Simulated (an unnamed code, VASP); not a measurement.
## Rh in VASP and in the unnamed code

Contents of INCAR:

```
PREC     = Accurate       # precision mode
ENCUT    = 520            # plane-wave cutoff, eV
EDIFF    = 1E-7           # SCF threshold, eV
ISMEAR   = 0              # smearing method
SIGMA    = 0.15           # smearing width, eV
LREAL    = False          # projectors in reciprocal space
LASPH    = True           # aspherical terms in the spheres
NELM     = 60             # most SCF steps
ALGO     = Fast           # electronic algorithm
ISIF     = 2              # what is computed and relaxed
LWAVE    = False          # write WAVECAR
LCHARG   = False          # write CHGCAR
GGA      = PS             # functional
NBANDS   = 22             # bands
```

File KPOINTS:

```
Automatic mesh
0
Gamma
  18 18 12
```

Contents of POSCAR:

```
Rh
1.0
    2.7309790422      0.0000000000      0.0000000000
   -1.3654895211      2.3650972278      0.0000000000
    0.0000000000      0.0000000000      4.4284890000
Rh
2
Direct
    0.5849849654      0.2735381779      0.7048378691
    0.3333333333      0.6666666667      0.2500000000
```

Input for the unnamed code:

```yaml
crystal:
  lattice:
    - [2.7309790422, 0.0, 0.0]
    - [-1.3654895211, 2.3650972278, 0.0]
    - [0.0, 0.0, 4.428489]
  atoms:
    - { symbol: Rh, position: [0.5849849654, 0.2735381779, 0.7048378691] }
    - { symbol: Rh, position: [0.3333333333, 0.6666666667, 0.25] }
basis:
  ecutwfc: 420
kpoints:
  mp_grid: { grid: [18, 18, 12] }
hamiltonian:
  xc: pbesol
scf:
  occupations: { method: gaussian, width: 0.15 }
output:
  forces: true
  stress: true
  eigenvalues: true
```

Alike in both runs: task single point; functional PBEsol; k mesh 18 × 18 × 12; occupations gaussian, width 0.15 eV; no spin polarisation.

|  | VASP | unnamed code |
| --- | --- | --- |
| version | VASP 6.6.1 | unnamed code |
| potentials or method | VASP PAW PBE potentials, release 64 (Rh_pv) | scalar-relativistic, plane waves, PAW |
| plane-wave cutoff (eV) | 520 | 420 |
| valence electrons in the cell | 30 | 34 |

```tsv
	VASP	unnamed code	unnamed code less VASP
gap on the k mesh at the Fermi level (eV)	none	none	-
pressure (GPa)	-6.9	-6.9	-0.01
traceless stress, the component that is largest in VASP (GPa)	3.87	3.83	-0.037
rms of the force components (eV/Å)	1.201	1.196	-0.0054
```

VASP's potentials were made for PBE, not for PBEsol. Atom by atom the forces differ by 0.005 eV/Å (rms over components). A gap of «none» marks a metal or a gap that the smearing closes. VASP's potentials hold 30 valence electrons a cell and the unnamed code's 34, so a difference there can come from the potentials and not from the codes.

Time and hardware:

|  | VASP | unnamed code |
| --- | --- | --- |
| wall time | not given | 51 s |
| run on | 1 core | 1 thread |
| processor | Intel Xeon 8259CL | Arm Neoverse V1 |
| launch command | `mpirun -np 1 vasp_std > vasp.out` | `dft run input.yaml --threads 1 --pin off --max-ram 2560MiB --backend cpu --events-out ev --progress --plain --runs-dir out` |

Each time is that of a single run on a shared host, so it is rough. A time includes anything else that the run computed. The unnamed code was a development build. These times show the scale of the cost.
